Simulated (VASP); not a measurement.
Set up this calculation in VASP 6.6.1, as the native input.

- Task: single point
- Functional: PBE
- Potentials or basis: VASP PAW PBE potentials, release 64 (Zn)
- Cutoff: 520 eV
- k mesh: 6 × 4 × 6
- Occupations: gaussian, width 0.1 eV
- Spin: no spin polarisation
- Dipole correction: no
- Further INCAR settings: ALGO = Normal; EDIFF = 1e-06; NBANDS = 19

The structure of Zn lies in POSCAR:

```
Zn
1.0
    3.2755188442      0.0000000000      0.0000000000
    0.0000000000      5.2771448746      0.0000000000
   -1.6312370662      0.0000000000      2.9020513307
Zn
2
Direct
    0.6515596900      0.2500000000      0.8042281600
    0.3484403100      0.7500000000      0.1957718400
```

This cell differs from its parent crystal: Hg replaced by Zn, lengths x 0.955, strained.

One way to write it, as run:

INCAR

```
PREC = Accurate
ENCUT = 520
EDIFF = 1E-6
ISMEAR = 0
SIGMA = 0.1
LREAL = F
LASPH = T
NELM = 80
ALGO = Normal
ISIF = 2
LWAVE = F
LCHARG = F
GGA = PE
NBANDS = 19
```

KPOINTS

```
Automatic mesh
0
Gamma
  6 4 6
```

Potentials or basis: VASP PAW PBE potentials, release 64 (Zn).

Launch:

```console
$ cat potpaw_PBE.64/Zn/POTCAR > POTCAR
$ mpirun -np 1 vasp_std > vasp.out
```

Results of the run:

| Property | Result |
| --- | --- |
| Pressure | -6.8 GPa |
| Largest force | 0.019 eV/Å |
| Band gap on the k mesh | zero (bands 12 and 13 overlap by 1.10 eV) |

Caveat: the k points lie up to 0.37 Å⁻¹ apart, too coarse for converged energies and pressures of a metal; the cell differs from its parent crystal (Hg replaced by Zn, lengths x 0.955, strained).

It took 20 s on 1 thread of AMD EPYC 9R45 96-Core Processor (Zen 5) (shared host), peak memory 0.16 GiB.
